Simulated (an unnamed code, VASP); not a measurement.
## Two plane-wave programs on HfN

```
Hf N
1.0
     0.00000    2.25083    2.25083
     2.25083    0.00000    2.25083
     2.25083    2.25083    0.00000
Hf N
1 1
Direct
  0.00000 0.00000 0.00000
  0.50000 0.50000 0.50000
```

Alike in both runs: functional PBEsol; k mesh 16 × 16 × 16; occupations gaussian, width 0.2 eV; no spin polarisation.

The unnamed code relaxed the structure, and its values are those at the end. VASP's run is a single point on that final structure, the one shown.

```csv
,VASP,unnamed code
version,VASP 6.6.1,unnamed code
potentials or method,"VASP PAW PBE potentials, release 64 (Hf_pv, N)","scalar-relativistic, plane waves, PAW"
plane-wave cutoff (eV),520,420
valence electrons in the cell,15,31
```

The unnamed code gave:

```
gap on the k mesh at the Fermi level (eV) : none
pressure (GPa)                            : 0.0
```

Question: Estimate VASP's values.

Answer: gap on the k mesh at the Fermi level (eV): none; pressure (GPa): -2.2.

VASP's potentials were made for PBE, not for PBEsol. A gap of «none» marks a metal or a gap that the smearing closes. The functional is the same, so the differences come from potentials, cutoffs and numerics. VASP's potentials hold 15 valence electrons a cell and the unnamed code's 31, so a difference there can come from the potentials and not from the codes.

Spin-orbit coupling is off throughout.

Cost of the runs:

- unnamed code: 15 s of wall time on 4 threads of an Arm Neoverse N1, started by `dft run input.yaml --threads 4 --pin off --max-ram 10240MiB --backend cpu --events-out ev --progress --plain --runs-dir out`.

Each run was timed once on a host shared with other jobs, which can slow it. The unnamed code's time covers its whole relaxation, of 7 steps. The unnamed code was a development build. These times show the scale of the cost.
